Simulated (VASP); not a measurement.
# BeC2 (I4/mmm) in VASP: a series of runs, part 2 of 2

VASP 6.6.1. The steps go on from the part before.

### Step 3. Relaxation of cell and atoms, PBE, target pressure 6 GPa, at which the enthalpy is minimised

This run uses another cell than the first one, of 11.71 Å³/atom.

INCAR

```
PREC = Accurate
ENCUT = 600
EDIFF = 1E-6
ISMEAR = 0
SIGMA = 0.01
LREAL = F
LASPH = T
NELM = 80
ALGO = Normal
ISIF = 3
LWAVE = F
LCHARG = F
GGA = PE
IBRION = 2
NSW = 80
EDIFFG = -0.001
PSTRESS = 60.0
```

KPOINTS

```
regular mesh
0
Gamma
  8 8 8
```

POSCAR

```
BeC2
1.0
   -1.9491573536      1.9491573536      2.3109539019
    1.9491573536     -1.9491573536      2.3109539019
    1.9491573536      1.9491573536     -2.3109539019
Be C
1 2
Direct
    0.0000000000      0.0000000000      0.0000000000
    0.6347033765      0.6347033765      0.0000000000
    0.3652966235      0.3652966235      0.0000000000
```

Potentials or basis: VASP PAW PBE potentials, release 64 (Be, C).

On the command line:

```sh
cat potpaw_PBE.64/Be/POTCAR potpaw_PBE.64/C/POTCAR > POTCAR
mpirun -np 1 vasp_std > vasp.out
```

OUTCAR:

```text
PREC = Accurate
   ENCUT = 600
   EDIFF = 1E-6
   ISMEAR = 0
   LREAL = F
   LASPH = T
   NELM = 80
   ISIF = 3
   GGA = PE
   IBRION = 2
   NSW = 80
   EDIFFG = -0.001
   PSTRESS = 60.0

 ion  position               nearest neighbor table
   1  0.000  0.000  0.000-   2 1.69   3 1.69
   2  0.635  0.635  0.000-   3 1.25   1 1.69
   3  0.365  0.365  0.000-   2 1.25   1 1.69

  LATTYP: Found a body centered tetragonal cell.
 ALAT       =     3.8983147072
 C/A-ratio  =     1.1856169014

  Lattice vectors:

 A1 = (  -1.9491573536,   1.9491573536,   2.3109539019)
 A2 = (   1.9491573536,  -1.9491573536,   2.3109539019)
 A3 = (   1.9491573536,   1.9491573536,  -2.3109539019)

Analysis of symmetry for initial positions (statically):
=====================================================================
 Subroutine PRICEL returns:
 Original cell was already a primitive cell.

 Routine SETGRP: Setting up the symmetry group for a
 body centered tetragonal supercell.

 Subroutine GETGRP returns: Found 16 space group operations
 (whereof 16 operations were pure point group operations)
[... 163 lines left out ...]
  ---------------------------------------------------
  ext. energy  EPLUGINS =         0.00000000
  ---------------------------------------------------
  free energy    TOTEN  =       -19.75999527 eV

  energy without entropy =      -19.75999527  energy(sigma->0) =      -19.75999527

------------------------ aborting loop because EDIFF is reached ----------------------------------------

  FORCE on cell =-STRESS in cart. coord.  units (eV):
  Direction    XX          YY          ZZ          XY          YZ          ZX
  --------------------------------------------------------------------------------------
  -------------------------------------------------------------------------------------
  Total       -0.0227848     -0.0227848      0.0156352      0.0000000      0.0000000      0.0000000
  in kB       -1.0394674     -1.0394674      0.7132938      0.0000000      0.0000000      0.0000000
  external PRESSURE =     -60.4552137 kB  Pullay stress =      60.0000000 kB
[... 684 lines left out ...]
 k-point    24 :       0.3750    0.1250    0.1250
  band No.  band energies     occupation
      1     -10.5536      2.00000
      2      -4.0704      2.00000
      3      -1.0729      2.00000
      4      -0.1246      2.00000
      5       0.1025      2.00000
      6       6.7587      0.00000
      7       6.8616      0.00000
      8      11.8330      0.00000
      9      12.5302      0.00000

 [... further k-points ...]

[... ionic steps 4 to 53 ...]

--------------------------------------- Ionic step       54  -------------------------------------------

 number of electron      10.0000000 magnetization

------------------------ aborting loop because EDIFF is reached ----------------------------------------
[... 73 lines left out ...]
--------------------------------------- Ionic step       56  -------------------------------------------

 number of electron      10.0000000 magnetization

 Free energy of the ion-electron system (eV)
  ---------------------------------------------------
  ext. energy  EPLUGINS =         0.00000000
  ---------------------------------------------------
  free energy    TOTEN  =       -19.67233155 eV

  energy without entropy =      -19.67233155  energy(sigma->0) =      -19.67233155

 E-fermi :   2.9350     XC(G=0): -10.1931

 val. band max:        2.8484413026   @ k =  -0.1250   0.1250   0.1250
 cond. band min:       4.7136010389   @ k =   0.5000   0.5000   0.0000
 fundamental gap:      1.8651597363
 Fermi energy:         2.9349957681
[... 322 lines left out ...]
  energy  without entropy=      -19.6723315485  energy(sigma->0) =      -19.67233155

  enthalpy is  TOTEN    =       -18.5993472072 eV   P V=        1.0729843413

 reached required accuracy - stopping structural energy minimisation
```

OSZICAR:

```text
N       E                     dE             d eps       ncg     rms          rms(c)
DAV:   1     0.229573469070E+02    0.22957E+02   -0.55058E+03  1062   0.108E+03
DAV:   2    -0.202045453801E+02   -0.43162E+02   -0.41555E+02  1526   0.171E+02
DAV:   3    -0.222808074793E+02   -0.20763E+01   -0.20722E+01  1381   0.411E+01
[... 284 lines left out ...]
DAV:   1    -0.196723125377E+02    0.38298E-04   -0.86524E-07   546   0.968E-03    0.764E-04
DAV:   2    -0.196723125670E+02   -0.29290E-07   -0.42876E-08   531   0.252E-03
  55 F= -.18599347E+02 E0= -.18599347E+02  d E =-.694900E-06
       N       E                     dE             d eps       ncg     rms          rms(c)
DAV:   1    -0.196723315564E+02   -0.19019E-04   -0.43175E-07   531   0.562E-03    0.440E-04
DAV:   2    -0.196723315485E+02    0.78355E-08   -0.23667E-08   531   0.160E-03
  56 F= -.18599347E+02 E0= -.18599347E+02  d E =-.757711E-06
```

Wall time 11 min (1 thread of Intel Xeon 8259CL, shared host); peak memory 0.19 GiB.

Results:

```
Free energy                                                : -19.6723 eV
Relaxed volume                                             : 9.55 Å³/atom
Relaxed cell                                               : a = 3.401 Å, b = 3.401 Å, c = 3.401 Å, α = 117.84°, β = 117.84°, γ = 93.78°
Space group after relaxing (to 0.1 Å)                      : I4/mmm (No. 139)
Energy change on relaxing (the run minimises the enthalpy) : +29.2 meV/atom
Ionic steps                                                : 56
Pressure after relaxing                                    : 6.0 GPa
Band gap on the k mesh                                     : 1.87 eV (least direct gap 2.70 eV)
```

Step by step:
```csv
step,energy change (eV),largest force (eV/Å),pressure (GPa),volume (Å³)
1,0.0000,0.1063,-0.05,35.12
3,0.0325,0.6845,6.63,33.27
5,0.0467,1.0713,5.43,32.39
7,0.0537,0.6003,5.72,30.17
9,0.0925,0.2646,6.74,28.56
11,0.0902,0.2744,7.08,28.61
13,0.0843,0.0488,5.63,28.74
15,0.0862,0.0131,5.98,28.69
17,0.0861,0.0103,5.98,28.69
19,0.0861,0.0022,5.87,28.69
21,0.0861,0.0054,5.93,28.69
23,0.0866,0.0187,5.94,28.68
25,0.0866,0.0121,5.94,28.68
27,0.0871,0.0021,6.03,28.67
29,0.0869,0.0073,6.01,28.67
31,0.0869,0.0022,6.00,28.67
33,0.0869,0.0087,5.98,28.67
35,0.0869,0.0041,5.98,28.67
37,0.0868,0.0080,5.91,28.67
39,0.0868,0.0011,5.95,28.67
41,0.0870,0.0041,5.95,28.67
43,0.0873,0.0114,5.97,28.66
45,0.0878,0.0217,6.01,28.65
47,0.0875,0.0144,6.00,28.66
49,0.0875,0.0033,5.96,28.66
51,0.0875,0.0015,5.97,28.66
53,0.0875,0.0001,5.97,28.66
55,0.0877,0.0005,6.00,28.65
56,0.0877,0.0008,6.00,28.65
```

Final structure:
```
CELL_PARAMETERS angstrom
-1.75560 1.75560 2.32402
1.75560 -1.75560 2.32402
1.75560 1.75560 -2.32402
ATOMIC_POSITIONS crystal
Be 0.00000 0.00000 0.00000
C 0.63442 0.63442 0.00000
C 0.36558 0.36558 0.00000
```

Levels at points of the mesh, in eV from the valence-band top:
| k point | band 3 | band 4 | band 5 | band 6 | band 7 | band 8 |
| --- | --- | --- | --- | --- | --- | --- |
| (0.00, 0.00, 0.00) | -3.27 | -0.01 | -0.01 | 3.99 | 3.99 | 8.30 |
| (0.50, 0.00, 0.00) | -3.51 | -1.32 | -0.85 | 3.22 | 3.69 | 9.49 |
| (0.50, 0.50, 0.00) | -5.33 | -3.48 | -0.83 | 1.87 | 7.61 | 9.24 |
| (0.50, 0.50, 0.50) | -3.38 | -3.38 | -2.12 | 6.83 | 7.22 | 8.68 |

Caveat: the cell is relaxed towards a set pressure, so the run minimises the enthalpy, not the energy; the volume moved by over 15 % at a fixed basis, so the end points are rough. A k mesh can miss the band edges.
